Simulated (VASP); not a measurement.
# SnO2: single point with LDA

SnO2:

```
Sn O
1.0
    -2.00007    2.00007    5.12368
     2.00007   -2.00007    5.12368
     2.00007    2.00007   -5.12368
Sn O
2 4
Direct
  0.74423 0.24808 0.49615
  0.00000 0.00000 0.00000
  0.79652 0.79652 0.00000
  0.95348 0.45348 0.50000
  0.20348 0.20348 0.00000
  0.54652 0.04652 0.50000
```

This cell differs from its parent crystal: atom 1 (Sn) moved +0.025 Å towards its neighbour atom 2 (Sn) at 3.250 Å.

```yaml
Program: VASP 6.6.1
Task: single point
Functional: LDA
Potentials_or_basis: VASP PAW LDA potentials, release 64 (Sn_d, O)
Cutoff: 520 eV
k_mesh: 10 × 10 × 10
Occupations: gaussian, width 0.05 eV
Spin: no spin polarisation
```

```
Pressure               : -3.0 GPa
Largest force          : 0.575 eV/Å
Band gap on the k mesh : 1.52 eV (least direct gap 1.87 eV)
```

Forces in eV/Å, atoms in the order of the input:
```
Sn   0.000  0.265  0.510
Sn   0.000 -0.013 -0.177
O    0.000 -0.009  0.100
O    0.000 -0.011 -0.255
O    0.000 -0.228 -0.217
O    0.000 -0.004  0.040
```

Stress tensor (GPa, compression positive):
```
-3.59  0.00  0.00
 0.00 -1.88  0.32
 0.00  0.32 -3.62
```

Levels at points of the mesh, in eV from the valence-band top:
```csv
k point,band 22,band 23,band 24,band 25,band 26,band 27,band 28,band 29,band 30,band 31
"(0.00, 0.00, 0.00)",-1.07,-0.69,-0.67,-0.43,-0.35,1.52,5.40,9.00,9.54,9.60
"(0.50, 0.00, 0.00)",-1.14,-0.83,-0.79,-0.57,-0.43,4.83,6.03,7.71,8.40,9.73
"(0.00, 0.50, 0.00)",-1.13,-0.76,-0.71,-0.61,-0.40,4.84,6.04,7.71,8.44,9.72
"(0.00, 0.50, 0.50)",-1.15,-0.83,-0.79,-0.57,-0.42,4.82,6.04,7.71,8.40,9.75
"(0.50, 0.50, 0.00)",-0.93,-0.84,-0.83,-0.05,-0.04,7.15,7.16,7.46,7.48,8.48
"(0.50, 0.50, 0.50)",-2.77,-1.06,-1.00,-0.33,-0.25,4.12,4.14,7.35,7.41,11.70
```

It took 20 min on 1 thread of Intel(R) Xeon(R) Platinum 8488C (Sapphire Rapids), on a shared host, peak memory 0.72 GiB.

Caveat: the cell differs from its parent crystal (atom 1 (Sn) moved +0.025 Å towards its neighbour atom 2 (Sn) at 3.250 Å); the cell stands under tension; spin-orbit coupling is left out, which moves the levels of the heavy elements. A k mesh can miss the band edges.
